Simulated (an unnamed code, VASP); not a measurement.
One calculation of C, two programs

```
C
1.0
     2.45605    0.00000    0.00000
    -1.22803    2.12700    0.00000
     0.00000    0.00000   15.00000
C
2
Cartesian
  0.0000 1.4180 7.4732
  1.2280 0.7090 7.5268
```

Change from the starting cell: species swapped into a sheet of the C type.

Alike in both runs: task single point; functional PBE; k mesh 12 × 12 × 1; occupations gaussian, width 0.1 eV; collinear spin.

|  | VASP | unnamed code |
| --- | --- | --- |
| version | VASP 6.6.1 | unnamed code |
| potentials or method | VASP PAW PBE potentials, release 64 (C) | scalar-relativistic, plane waves, PAW |
| plane-wave cutoff (eV) | 520 | 420 |
| valence electrons in the cell | 8 | 8 |

The unnamed code gave:

| Quantity | Value |
| --- | --- |
| gap on the k mesh at the Fermi level (eV) | none |
| rms of the force components (eV/Å) | 0.519 |
| net moment per atom (μB) | 0.00 |

What did VASP give for the same quantities?

gap on the k mesh at the Fermi level (eV): none; rms of the force components (eV/Å): 0.517; net moment per atom (μB): 0.00.

Atom by atom the forces differ by 0.002 eV/Å (rms over components). A gap of «none» marks a metal or a gap that the smearing closes. The unnamed code's warnings: seeded moment not kept, slab cell height set.

How long it took:

- unnamed code: 14 s of wall time on 1 thread of an Intel Xeon at 2.5 GHz (Skylake/Cascade Lake), started by `dft run input.yaml --threads 1 --pin off --max-ram 2560MiB --backend cpu --events-out ev --progress --plain --runs-dir out`.

Each time is that of a single run on a host shared with other jobs, which can slow it. A run may also have computed things that aren't shown. The unnamed code was a development build. These times show the scale of the cost.
